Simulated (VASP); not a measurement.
# GaP (zincblende type) (F-43m) in VASP: a series of runs, part 2 of 2

VASP 6.6.1. The steps go on from the part before.

## 4. Single point, r2SCAN (14.58 Å³/atom)

This run uses another cell than the first one, of 14.58 Å³/atom.

Input file POSCAR:

```
GaP
1.0
    0.0000000000      2.4428554583      2.4428554583
    2.4428554583      0.0000000000      2.4428554583
    2.4428554583      2.4428554583      0.0000000000
Ga P
1 1
Direct
    0.0000000000      0.0000000000      0.0000000000
    0.2500000000      0.2500000000      0.2500000000
```

Input file INCAR.step1:

```
PREC = Accurate
ENCUT = 550
ISMEAR = -1
SIGMA = 0.1
LREAL = False
LASPH = True
NELM = 120
NBANDS = 16
GGA = PE
ALGO = Normal
EDIFF = 1E-5
LWAVE = True
LCHARG = False
GGA_COMPAT = False
```

Input file INCAR.step2:

```
PREC = Accurate
ENCUT = 550
EDIFF = 1E-6
ISMEAR = -1
SIGMA = 0.1
LREAL = False
LASPH = True
NELM = 120
ALGO = Normal
ISIF = 2
LWAVE = False
LCHARG = False
METAGGA = R2SCAN
LMIXTAU = True
NBANDS = 16
ISTART = 1
GGA_COMPAT = False
```

Input file KPOINTS:

```
Automatic mesh
0
Gamma
  12 12 12
```

Potentials or basis: VASP PAW PBE potentials, release 64 (Ga_d, P).

The run is started by

```console
cat potpaw_PBE.64/Ga_d/POTCAR potpaw_PBE.64/P/POTCAR > POTCAR
cp INCAR.step1 INCAR
mpirun -np 1 vasp_std > vasp.out
cp INCAR.step2 INCAR
mpirun -np 1 vasp_std > vasp.out
```

OUTCAR:

```text
PREC = Accurate
   ENCUT = 550
   EDIFF = 1E-6
   ISMEAR = -1
   LREAL = False
   LASPH = True
   NELM = 120
   ISIF = 2
   METAGGA = R2SCAN
   ISTART = 1

 ion  position               nearest neighbor table
   1  0.000  0.000  0.000-   2 2.12   2 2.12   2 2.12   2 2.12
   2  0.250  0.250  0.250-   1 2.12   1 2.12   1 2.12   1 2.12

  LATTYP: Found a face centered cubic cell.
 ALAT       =     4.8857109166

  Lattice vectors:

 A1 = (   0.0000000000,   2.4428554583,   2.4428554583)
 A2 = (   2.4428554583,   0.0000000000,   2.4428554583)
 A3 = (   2.4428554583,   2.4428554583,   0.0000000000)

Analysis of symmetry for initial positions (statically):
=====================================================================
 Subroutine PRICEL returns:
 Original cell was already a primitive cell.

 Routine SETGRP: Setting up the symmetry group for a
 face centered cubic supercell.

 Subroutine GETGRP returns: Found 24 space group operations
 (whereof 24 operations were pure point group operations)
 out of a pool of 48 trial point group operations.

The static configuration has the point symmetry T_d .

Analysis of symmetry for dynamics (positions and initial velocities):
=====================================================================
 Subroutine PRICEL returns:
 Original cell was already a primitive cell.

 Routine SETGRP: Setting up the symmetry group for a
 face centered cubic supercell.

 Subroutine GETGRP returns: Found 24 space group operations
 (whereof 24 operations were pure point group operations)
 out of a pool of 48 trial point group operations.

The dynamic configuration has the point symmetry T_d .

 Subroutine INISYM returns: Found 24 space group operations
[... 108 lines left out ...]
   NELECT =      18.0000    total number of electrons
   NUPDOWN=      -1.0000    fix difference up-down
   EMIN   =  10.00;   EMAX   =-10.00  energy-range for DOS
   EFERMI =   0.00;   METHOD = LEGACY
   ISMEAR =    -1;   SIGMA  =   0.10  broadening in eV -4-tet -1-fermi 0-gaus
   EFERMI_NEDOS =   21; number of points for ismear=-14 and -15
   IALGO  =     38    algorithm
   IMIX   =      4    mixing-type and parameters
     AMIX     =   0.40;   BMIX     =  1.00
     AMIX_MAG =   1.60;   BMIX_MAG =  1.00
  volume/ion in A,a.u.               =      14.58        98.38
  Fermi-wavevector in a.u.,A,eV,Ry     =   1.393984  2.634248 26.438737  1.943192
  Thomas-Fermi vector in A             =   2.517577
   LORBIT       =      0    0 simple, 1 ext, 2 COOP (PROOUT), +10 PAW based schemes
   METAGGA = R2SCAN    functional components
   LHFCALC =     F    Hartree Fock is set to
   AEXX    =    0.0000 exact exchange contribution
   IVDW    =     0    specifies the selected vdW correction
   LEPSILON=     F    determine dielectric tensor
   LRPA    =     F    only Hartree local field effects (RPA)
 non-spin polarized calculation
  energy-cutoff  :      550.00
  volume of cell :       29.16
 maximum number of plane-waves:       881
   NGX = 13   NGY = 13   NGZ = 13

 number of electron      18.0000000 magnetization

 Free energy of the ion-electron system (eV)
  ---------------------------------------------------
  ext. energy  EPLUGINS =         0.00000000
  ---------------------------------------------------
  free energy    TOTEN  =       -19.92380126 eV

  energy without entropy =      -19.92370425  energy(sigma->0) =      -19.92375276

 E-fermi :   9.0240     XC(G=0): -12.2583

 val. band max:        8.5407109707   @ k =   0.0000   0.0000   0.0000
 cond. band min:       9.5502643342   @ k =   0.5000   0.5000   0.0000
 fundamental gap:      1.0095533635
 Fermi energy:         9.0240152977

 k-point     1 :       0.0000    0.0000    0.0000
  band No.  band energies     occupation
      1      -7.6157      2.00000
      2      -7.5581      2.00000
      3      -7.5581      2.00000
      4      -7.5581      2.00000
      5      -7.2881      2.00000
      6      -7.2881      2.00000
[... 433 lines left out ...]
      3      -7.4593      2.00000
      4      -7.2920      2.00000
      5      -7.2708      2.00000
      6      -3.7452      2.00000
[... 8 lines left out ...]
     15      20.6088      0.00000
     16      23.0843      0.00000

 [... further k-points ...]

------------------------ aborting loop because EDIFF is reached ----------------------------------------

  FORCE on cell =-STRESS in cart. coord.  units (eV):
  Direction    XX          YY          ZZ          XY          YZ          ZX
  --------------------------------------------------------------------------------------
  -------------------------------------------------------------------------------------
  Total       10.5203067     10.5203067     10.5203067      0.0000000      0.0000000      0.0000000
  in kB      578.1169148    578.1169148    578.1169148      0.0000000      0.0000000      0.0000000
  external PRESSURE =     578.1169148 kB  Pullay stress =       0.0000000 kB

 VOLUME and BASIS-vectors are now :
 -----------------------------------------------------------------------------
  energy-cutoff  :      550.00
  volume of cell :       29.16
      direct lattice vectors                 reciprocal lattice vectors
     0.000000000  2.442855458  2.442855458    -0.204678504  0.204678504  0.204678504
     2.442855458  0.000000000  2.442855458     0.204678504 -0.204678504  0.204678504
     2.442855458  2.442855458  0.000000000     0.204678504  0.204678504 -0.204678504

 POSITION                                       TOTAL-FORCE (eV/Angst)
 -----------------------------------------------------------------------------------
      0.00000      0.00000      0.00000        -0.000000      0.000000      0.000000
      1.22143      1.22143      1.22143         0.000000     -0.000000     -0.000000
 -----------------------------------------------------------------------------------
    total drift:                               -0.000001     -0.000001     -0.000001

  FREE ENERGIE OF THE ION-ELECTRON SYSTEM (eV)
  ---------------------------------------------------
  free  energy   TOTEN  =       -19.9238012573 eV

  energy  without entropy=      -19.9237042533  energy(sigma->0) =      -19.92375276
```

OUTCAR.step1:

```text
PREC = Accurate
   ENCUT = 550
   ISMEAR = -1
   LREAL = False
   LASPH = True
[... 676 lines left out ...]
      0.00000      0.00000      0.00000         0.000000      0.000000      0.000000
      1.22143      1.22143      1.22143        -0.000000     -0.000000     -0.000000
 -----------------------------------------------------------------------------------
    total drift:                                0.000002      0.000002      0.000001

  FREE ENERGIE OF THE ION-ELECTRON SYSTEM (eV)
  ---------------------------------------------------
  free  energy   TOTEN  =        -7.4211267438 eV

  energy  without entropy=       -7.4208345779  energy(sigma->0) =       -7.42098066
```

OSZICAR.step1:

```text
N       E                     dE             d eps       ncg     rms          rms(c)
DAV:   1     0.846910329240E+02    0.84691E+02   -0.93598E+03  2504   0.189E+03
DAV:   2    -0.196549473149E+01   -0.86657E+02   -0.81686E+02  2656   0.330E+02
DAV:   3    -0.775549840922E+01   -0.57900E+01   -0.57680E+01  2824   0.659E+01
DAV:   4    -0.783448001263E+01   -0.78982E-01   -0.78967E-01  2888   0.804E+00
DAV:   5    -0.783584789868E+01   -0.13679E-02   -0.13679E-02  2920   0.981E-01    0.633E+00
DAV:   6    -0.748570700853E+01    0.35014E+00   -0.42856E-01  3560   0.157E+01    0.436E+00
DAV:   7    -0.742130896466E+01    0.64398E-01   -0.19051E-01  3072   0.381E+00    0.155E+00
DAV:   8    -0.742086229329E+01    0.44667E-03   -0.17698E-02  2712   0.180E+00    0.574E-01
DAV:   9    -0.742111892898E+01   -0.25664E-03   -0.16121E-03  2976   0.434E-01    0.697E-02
DAV:  10    -0.742108777130E+01    0.31158E-04   -0.11305E-04  3200   0.207E-01    0.385E-02
DAV:  11    -0.742112681821E+01   -0.39047E-04   -0.58146E-05  2680   0.671E-02    0.124E-02
DAV:  12    -0.742112674376E+01    0.74447E-07   -0.14319E-06  1984   0.135E-02
   1 F= -.74211267E+01 E0= -.74209807E+01  d E =-.292166E-03
```

Run time: 2.7 min. Hardware: 1 thread of Intel Xeon 8481C, shared host; peak memory 0.19 GiB.

Results:

```
Free energy            : -19.9238 eV
Pressure               : 57.8 GPa
Band gap on the k mesh : 1.01 eV (least direct gap 3.83 eV)
```

Levels at points of the mesh, in eV from the valence-band top:
```tsv
k point	band 6	band 7	band 8	band 9	band 10	band 11	band 12	band 13
(0.00, 0.00, 0.00)	-15.83	0.00	0.00	0.00	3.83	3.83	3.83	5.30
(0.50, 0.00, 0.00)	-12.59	-9.33	-1.79	-1.79	3.04	4.67	4.67	9.22
(0.50, 0.50, 0.00)	-11.21	-8.95	-4.27	-4.27	1.01	1.42	13.57	13.66
```

Caveat: the cell stands under pressure; the PAW data sets were made with another functional, which shifts forces and pressure a little. A k mesh can miss the band edges.

## 5. Overview

```csv
cell,gap on the mesh (eV),pressure (GPa)
"a = 3.322 Å, angles 60.0°, 2 atoms",0.57,99.9
"a = 3.855 Å, angles 60.0°, 2 atoms",1.85,-0.1
"a = 3.455 Å, angles 60.0°, 2 atoms",1.01,57.8
```

Alike in all rows: task single point; level r2SCAN; potentials or basis VASP PAW PBE potentials, release 64 (Ga_d, P); no spin polarisation; k mesh 12 × 12 × 12; cutoff (eV) 550; smearing fermi-dirac 0.1 eV.

Caveats: the PAW data sets were made with another functional, which shifts forces and pressure a little; the cell stands under pressure (at least some runs); semilocal functionals underestimate gaps, and a narrow one can read as zero (at least some runs).

Absolute energies hang on the potentials; compare differences alone.
